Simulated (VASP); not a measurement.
Wanted: the native input for a VASP 6.6.1 run.

```yaml
Task: relaxation of cell and atoms
Functional: PBE
Potentials_or_basis: VASP PAW PBE potentials, release 64 (Cd)
Cutoff: 600 eV
k_mesh: 14 × 14 × 8
Occupations: fermi-dirac, width 0.05 eV
Spin: no spin polarisation
Target_pressure: 6.1 GPa
Dipole_correction: no
Further_INCAR_settings: ALGO = Normal; EDIFF = 1e-06; IBRION = 2; EDIFFG = -0.005; NSW = 32; ISIF = 3
```

The structure of Cd lies in POSCAR:

```
Cd
1.0
    3.0011065595      0.0000000000      0.0000000000
   -1.5005532798      2.5990345200      0.0000000000
    0.0000000000      0.0000000000      5.2159411116
Cd
2
Direct
    0.3333333333      0.6666666667      0.2500000000
    0.6666666667      0.3333333333      0.7500000000
```

One way to write it, as run:

INCAR

```
SYSTEM = Cd
PREC = Accurate ; ENCUT = 600
EDIFF = 1E-6 ; ISMEAR = -1
SIGMA = 0.05 ; LREAL = .FALSE.
LASPH = .TRUE. ; NELM = 80
ALGO = Normal ; ISIF = 3
LWAVE = .FALSE. ; LCHARG = .FALSE.
GGA = PE ; IBRION = 2
NSW = 32 ; EDIFFG = -0.005
PSTRESS = 61.0
```

KPOINTS

```
Automatic mesh
0
G
  14 14 8
  0 0 0
```

Potentials or basis: VASP PAW PBE potentials, release 64 (Cd).

Launch:

```sh
$ cat potpaw_PBE.64/Cd/POTCAR > POTCAR
$ mpirun -np 1 vasp_std > vasp.out
```

Results of the run:

```
Relaxed volume                                             : 20.42 Å³/atom
Relaxed cell                                               : a = 3.008 Å, b = 3.008 Å, c = 5.212 Å, α = 90.00°, β = 90.00°, γ = 120.00°
Space group after relaxing (to 0.1 Å)                      : P6_3/mmc (No. 194)
Energy change on relaxing (the run minimises the enthalpy) : -2.9 meV/atom
Ionic steps                                                : 9
Pressure after relaxing                                    : 6.1 GPa
Band gap on the k mesh                                     : zero (bands 12 and 13 overlap by 3.32 eV)
```

Caveat: the cell is relaxed towards a set pressure, so the run minimises the enthalpy, not the energy.

Run time: 84 s on 1 thread of Intel(R) Xeon(R) 6975P-C (Granite Rapids) (shared host), peak memory 0.22 GiB.
